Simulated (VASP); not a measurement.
**Ti: relaxation of the atoms with PBE**

The system is Ti, a slab with vacuum.

```
CELL_PARAMETERS angstrom
2.93995 0.00000 0.00000
-1.46997 2.54607 0.00000
0.00000 0.00000 22.97180
ATOMIC_POSITIONS crystal
Ti 0.83333 0.16667 0.35328
Ti 0.16667 0.83333 0.44674
Ti 0.83333 0.16667 0.55326
Ti 0.16667 0.83333 0.64672
```

```
Program                : VASP 6.6.1
Task                   : relaxation of the atoms
Functional             : PBE
Potentials or basis    : VASP PAW PBE potentials, release 64 (Ti_sv)
Cutoff                 : 520 eV
k mesh                 : 13 × 13 × 1
Occupations            : fermi-dirac, width 0.05 eV
Spin                   : no spin polarisation
Dipole correction      : yes
Further INCAR settings : ALGO = Normal; EDIFF = 1e-06; IBRION = 2; EDIFFG = -0.01; NSW = 32
```

```json
{"Energy gained by relaxing": "0.0 meV/atom", "Ionic steps": "2", "Largest force after relaxing": "0.010 eV/Å", "Band gap on the k mesh": "zero (bands 24 and 25 overlap by 1.00 eV)"}
```

Forces on the atoms (eV/Å):
```
Ti   0.000  0.000  0.010
Ti   0.000  0.000  0.002
Ti   0.000  0.000 -0.002
Ti   0.000  0.000 -0.010
```

Final structure:
```cif
data_structure
_symmetry_space_group_name_H-M 'P 1'
_symmetry_Int_Tables_number 1
_cell_length_a 2.9399
_cell_length_b 2.9399
_cell_length_c 22.9718
_cell_angle_alpha 90.000
_cell_angle_beta 90.000
_cell_angle_gamma 120.000
_cell_volume 171.95
loop_
_atom_site_label
_atom_site_type_symbol
_atom_site_fract_x
_atom_site_fract_y
_atom_site_fract_z
_atom_site_occupancy
Ti1 Ti 0.83333 0.16667 0.35331 1
Ti2 Ti 0.16667 0.83333 0.44673 1
Ti3 Ti 0.83333 0.16667 0.55327 1
Ti4 Ti 0.16667 0.83333 0.64669 1
```

Levels at points of the mesh, in eV from the Fermi level:
| k point | band 20 | band 21 | band 22 | band 23 | band 24 | band 25 | band 26 | band 27 | band 28 |
| --- | --- | --- | --- | --- | --- | --- | --- | --- | --- |
| (0.00, 0.00, 0.00) | -2.85 | -0.35 | -0.03 | 0.45 | 0.60 | 0.60 | 0.66 | 0.66 | 0.75 |

Run time: 3.3 min on 1 thread of Intel(R) Xeon(R) Platinum 8259CL CPU @ 2.50GHz (Skylake/Cascade Lake) (shared host), peak memory 0.35 GiB.
